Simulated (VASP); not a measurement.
# Ir (P6_3/mmc) in VASP: single point with PBEsol

Aim: the single point of Ir with PBEsol.

Program: VASP 6.6.1. These are calculated values, not measurements. Logs are shortened: lines on timing, memory, paths and dates and some standing lists are left out, and cuts for length are marked.

### Step 1. The cell of the first run

Symmetry: P6_3/mmc, No. 194, hexagonal system. The conventional cell has a = 2.711 Å, b = 2.711 Å, c = 8.856 Å, α = 90.00°, β = 90.00°, γ = 120.00°. Ir (site symmetry -3m) has 12 Ir at 2.71 Å within 3.6 Å. Ir (site symmetry -6m2) has 12 Ir at 2.71 Å within 3.6 Å.

This isn't the form of Ir at room conditions, which is fcc.

### Step 2. Single point, PBEsol (14.09 Å³/atom)

File INCAR:

```
SYSTEM = Ir
PREC = Accurate
ENCUT = 560
EDIFF = 1E-6
ISMEAR = -1
SIGMA = 0.1
LREAL = .FALSE.
LASPH = .TRUE.
NELM = 120
ALGO = Normal
ISIF = 2
LWAVE = .FALSE.
LCHARG = .FALSE.
GGA = PS
NBANDS = 42
GGA_COMPAT = .FALSE.
```

File KPOINTS:

```
Automatic mesh
0
G
  15 15 4
  0 0 0
```

File POSCAR:

```
Ir
1.0
    2.7108338014      0.0000000000      0.0000000000
   -1.3554169007      2.3476509375      0.0000000000
    0.0000000000      0.0000000000      8.8556352115
Ir
4
Direct
    0.0000000000      0.0000000000      0.0000000000
    0.0000000000      0.0000000000      0.5000000000
    0.3333333333      0.6666666667      0.2500000000
    0.6666666667      0.3333333333      0.7500000000
```

Potentials or basis: VASP PAW PBE potentials, release 64 (Ir_sv_GW).

Command:

```bash
$ cat potpaw_PBE.64/Ir_sv_GW/POTCAR > POTCAR
$ mpirun -np 1 vasp_std > vasp.out
```

OUTCAR:

```text
SYSTEM = Ir
   PREC = Accurate
   ENCUT = 560
   EDIFF = 1E-6
   ISMEAR = -1
   LREAL = .FALSE.
   LASPH = .TRUE.
   NELM = 120
   ISIF = 2
   GGA = PS

 ion  position               nearest neighbor table
   1  0.000  0.000  0.000-   3 2.71   4 2.71   4 2.71   3 2.71   4 2.71   3 2.71
   2  0.000  0.000  0.500-   3 2.71   4 2.71   4 2.71   3 2.71   4 2.71   3 2.71
   3  0.333  0.667  0.250-   1 2.71   2 2.71   1 2.71   2 2.71   1 2.71   2 2.71
   4  0.667  0.333  0.750-   1 2.71   2 2.71   1 2.71   2 2.71   1 2.71   2 2.71

  LATTYP: Found a hexagonal cell.
 ALAT       =     2.7108338014
 C/A-ratio  =     3.2667569686

  Lattice vectors:

 A1 = (   2.7108338014,   0.0000000000,   0.0000000000)
 A2 = (  -1.3554169007,   2.3476509375,   0.0000000000)
 A3 = (   0.0000000000,   0.0000000000,   8.8556352115)

Analysis of symmetry for initial positions (statically):
=====================================================================
 Subroutine PRICEL returns:
 Original cell was already a primitive cell.

 Routine SETGRP: Setting up the symmetry group for a
 hexagonal supercell.

 Subroutine GETGRP returns: Found 24 space group operations
 (whereof 12 operations were pure point group operations)
 out of a pool of 24 trial point group operations.

The static configuration has the point symmetry D_3d.
 The point group associated with its full space group is D_6h.

Analysis of symmetry for dynamics (positions and initial velocities):
=====================================================================
 Subroutine PRICEL returns:
 Original cell was already a primitive cell.

 Routine SETGRP: Setting up the symmetry group for a
 hexagonal supercell.

 Subroutine GETGRP returns: Found 24 space group operations
 (whereof 12 operations were pure point group operations)
 out of a pool of 24 trial point group operations.

The dynamic configuration has the point symmetry D_3d.
 The point group associated with its full space group is D_6h.

 Subroutine INISYM returns: Found 24 space group operations
 (whereof 12 operations are pure point group operations),
 and found     1 'primitive' translations

----------------------------------------------------------------------------------------

                                     Primitive cell

  volume of cell :      56.3581

  direct lattice vectors                    reciprocal lattice vectors
     2.710833801  0.000000000  0.000000000     0.368890191  0.212978851  0.000000000
    -1.355416901  2.347650938  0.000000000     0.000000000  0.425957703  0.000000000
     0.000000000  0.000000000  8.855635211     0.000000000  0.000000000  0.112922447

  length of vectors
     2.710833801  2.710833801  8.855635211     0.425957703  0.425957703  0.112922447

  position of ions in fractional coordinates (direct lattice)
     0.000000000  0.000000000  0.000000000
     0.000000000  0.000000000  0.500000000
     0.333333333  0.666666667  0.250000000
     0.666666667  0.333333333  0.750000000

  ion indices of the primitive-cell ions
   primitive index   ion index
                 1           1
                 2           2
                 3           3
                 4           4

----------------------------------------------------------------------------------------

 KPOINTS: Automatic mesh

Automatic generation of k-mesh.
 Grid dimensions read from file:
 generate k-points for:   15   15    4

 Generating k-lattice:

  Cartesian coordinates                     Fractional coordinates (reciprocal lattice)
     0.024592679  0.014198590  0.000000000     0.066666667  0.000000000  0.000000000
     0.000000000  0.028397180  0.000000000     0.000000000  0.066666667  0.000000000
     0.000000000  0.000000000  0.028230612     0.000000000  0.000000000  0.250000000

  Length of vectors
     0.028397180  0.028397180  0.028230612

  Shift w.r.t. Gamma in fractional coordinates (k-lattice)
     0.000000000  0.000000000  0.000000000

 Subroutine IBZKPT returns following result:
 ===========================================

 Found     81 irreducible k-points:

 Following reciprocal coordinates:
            Coordinates               Weight
  0.000000  0.000000  0.000000      1.000000
  0.066667  0.000000  0.000000      6.000000
  0.133333  0.000000  0.000000      6.000000
  0.200000  0.000000  0.000000      6.000000
  0.266667  0.000000  0.000000      6.000000
  0.333333 -0.000000  0.000000      6.000000
[... 16 lines left out ...]
  0.333333  0.200000  0.000000     12.000000
  0.400000  0.200000  0.000000      6.000000
 [... further k-points ...]
   k-points           NKPTS =     81   k-points in BZ     NKDIM =     81   number of bands    NBANDS=     42
   number of dos      NEDOS =    301   number of ions     NIONS =      4
   total plane-waves  NPLWV =  40320
   dimension x,y,z NGX =    24 NGY =   24 NGZ =   70
   dimension x,y,z NGXF=    48 NGYF=   48 NGZF=  140
   ions per type =               4
   NGX,Y,Z   is equivalent  to a cutoff of  14.72, 14.72, 13.14 a.u.
   NGXF,Y,Z  is equivalent  to a cutoff of  29.44, 29.44, 26.28 a.u.
 SYSTEM =  Ir
   PREC   = accura    normal or accurate (medium, high low for compatibility)
   ISTART =      0    job   : 0-new  1-cont  2-samecut
   ICHARG =      2    charge: 1-file 2-atom 10-const
   ISPIN  =      1    spin polarized calculation?
   LNONCOLLINEAR =      F non collinear calculations
   LSORBIT =      F    spin-orbit coupling
   LASPH  =      T    aspherical Exc in radial PAW
   ENCUT  =  560.0 eV  41.16 Ry    6.42 a.u.   5.23  5.23 17.09*2*pi/ulx,y,z
   NELM   =    120;   NELMIN=  2; NELMDL= -5     # of ELM steps
   EDIFF  = 0.1E-05   stopping-criterion for ELM
   LREAL  =      F    real-space projection
   EDIFFG = 0.1E-04   stopping-criterion for IOM
   NSW    =      0    number of steps for IOM
   IBRION =     -1    ionic relax: 0-MD 1-quasi-New 2-CG
   NFREE  =      0    steps in history (QN), initial steepest desc. (CG)
   ISIF   =      2    stress and relaxation
   ISYM   =      2    0-nonsym 1-usesym 2-fastsym
   POTIM  = 0.5000    time-step for ionic-motion
   TEBEG  =    0.0;   TEEND  =   0.0 temperature during run
   PSTRESS=    0.0 pullay stress
   NELECT =      68.0000    total number of electrons
   NUPDOWN=      -1.0000    fix difference up-down
   EMIN   =  10.00;   EMAX   =-10.00  energy-range for DOS
   EFERMI =   0.00;   METHOD = LEGACY
   ISMEAR =    -1;   SIGMA  =   0.10  broadening in eV -4-tet -1-fermi 0-gaus
   EFERMI_NEDOS =   21; number of points for ismear=-14 and -15
   IALGO  =     38    algorithm
   IMIX   =      4    mixing-type and parameters
     AMIX     =   0.40;   BMIX     =  1.00
     AMIX_MAG =   1.60;   BMIX_MAG =  1.00
  volume/ion in A,a.u.               =      14.09        95.08
  Fermi-wavevector in a.u.,A,eV,Ry     =   1.742846  3.293502 41.327877  3.037513
  Thomas-Fermi vector in A             =   2.815033
   LORBIT       =      0    0 simple, 1 ext, 2 COOP (PROOUT), +10 PAW based schemes
   GGA     = PS    functional components
   LHFCALC =     F    Hartree Fock is set to
   AEXX    =    0.0000 exact exchange contribution
   IVDW    =     0    specifies the selected vdW correction
   LEPSILON=     F    determine dielectric tensor
   LRPA    =     F    only Hartree local field effects (RPA)
 non-spin polarized calculation
  energy-cutoff  :      560.00
  volume of cell :       56.36
 maximum number of plane-waves:      1712
 NGX is ok and might be reduce to    24

 number of electron      68.0000000 magnetization

 Free energy of the ion-electron system (eV)
  ---------------------------------------------------
  ext. energy  EPLUGINS =         0.00000000
  ---------------------------------------------------
  free energy    TOTEN  =       -41.52670043 eV

  energy without entropy =      -41.40309193  energy(sigma->0) =      -41.46489618

 E-fermi :  12.8371     XC(G=0): -14.7320

 val. band max:       12.8350748851   @ k =   0.3333   0.3333   0.0000
 cond. band min:      12.8409475607   @ k =   0.1333   0.1333   0.0000
 fundamental gap:      0.0058726756
 Fermi energy:        12.8370982315

 k-point     1 :       0.0000    0.0000    0.0000
  band No.  band energies     occupation
      1     -80.2158      2.00000
      2     -80.1908      2.00000
      3     -80.1729      2.00000
      4     -80.1477      2.00000
      5     -37.3939      2.00000
      6     -37.0058      2.00000
[... 34 lines left out ...]
     41      20.0058      0.00000
     42      25.3180      0.00000

 k-point     2 :       0.0667    0.0000    0.0000
  band No.  band energies     occupation
      1     -80.2136      2.00000
      2     -80.1889      2.00000
      3     -80.1713      2.00000
      4     -80.1461      2.00000
      5     -37.3827      2.00000
      6     -37.0091      2.00000
[... 34 lines left out ...]
     41      19.9458      0.00000
     42      25.6107      0.00000

 k-point     3 :       0.1333    0.0000    0.0000
  band No.  band energies     occupation
      1     -80.2063      2.00000
      2     -80.1835      2.00000
      3     -80.1658      2.00000
      4     -80.1428      2.00000
      5     -37.3505      2.00000
      6     -37.0246      2.00000
[... 34 lines left out ...]
     41      19.7752      0.00000
     42      26.3176      0.00000

 k-point     4 :       0.2000    0.0000    0.0000
  band No.  band energies     occupation
      1     -80.1958      2.00000
      2     -80.1756      2.00000
      3     -80.1580      2.00000
      4     -80.1377      2.00000
      5     -37.3009      2.00000
      6     -37.0694      2.00000
[... 844 lines left out ...]
     41      21.2438      0.00000
     42      21.9233      0.00000

 k-point    23 :       0.3333    0.2000    0.0000
  band No.  band energies     occupation
      1     -80.1483      2.00000
      2     -80.1444      2.00000
      3     -80.1268      2.00000
      4     -80.1234      2.00000
      5     -37.3092      2.00000
      6     -37.2671      2.00000
[... 34 lines left out ...]
     41      20.4293      0.00000
     42      21.4186      0.00000

 k-point    24 :       0.4000    0.2000    0.0000
  band No.  band energies     occupation
      1     -80.1452      2.00000
      2     -80.1428      2.00000
      3     -80.1252      2.00000
      4     -80.1234      2.00000
      5     -37.3218      2.00000
      6     -37.2773      2.00000
[... 34 lines left out ...]
     41      19.9082      0.00000
     42      20.5093      0.00000

 [... further k-points ...]

------------------------ aborting loop because EDIFF is reached ----------------------------------------

  FORCE on cell =-STRESS in cart. coord.  units (eV):
  Direction    XX          YY          ZZ          XY          YZ          ZX
  --------------------------------------------------------------------------------------
  -------------------------------------------------------------------------------------
  Total       -0.7378475     -0.7378475     -0.7237143      0.0000000      0.0000000      0.0000000
  in kB      -20.9759225    -20.9759225    -20.5741361      0.0000000      0.0000000      0.0000000
  external PRESSURE =     -20.8419937 kB  Pullay stress =       0.0000000 kB

 VOLUME and BASIS-vectors are now :
 -----------------------------------------------------------------------------
  energy-cutoff  :      560.00
  volume of cell :       56.36
      direct lattice vectors                 reciprocal lattice vectors
     2.710833801  0.000000000  0.000000000     0.368890191  0.212978851  0.000000000
    -1.355416901  2.347650938  0.000000000     0.000000000  0.425957703  0.000000000
     0.000000000  0.000000000  8.855635211     0.000000000  0.000000000  0.112922447

 POSITION                                       TOTAL-FORCE (eV/Angst)
 -----------------------------------------------------------------------------------
      0.00000      0.00000      0.00000        -0.000000      0.000000     -0.000000
      0.00000      0.00000      4.42782        -0.000000      0.000000     -0.000000
     -0.00000      1.56510      2.21391         0.000000     -0.000000      0.000000
      1.35542      0.78255      6.64173        -0.000000      0.000000      0.000000
 -----------------------------------------------------------------------------------
    total drift:                               -0.000000      0.000000     -0.000000

  FREE ENERGIE OF THE ION-ELECTRON SYSTEM (eV)
  ---------------------------------------------------
  free  energy   TOTEN  =       -41.5267004264 eV

  energy  without entropy=      -41.4030919276  energy(sigma->0) =      -41.46489618
```

Wall time 3.3 min (1 thread of Intel Xeon 6975P-C (Granite Rapids), shared host); peak memory 0.29 GiB.

What came out:

```yaml
Free_energy: -41.5267 eV
Pressure: -2.1 GPa
Band_gap_on_the_k_mesh: zero (bands 34 and 35 overlap by 2.57 eV)
```

Caveat: the PAW data sets were made with another functional, which shifts forces and pressure a little; spin-orbit coupling is left out, which moves the levels of the heavy elements.
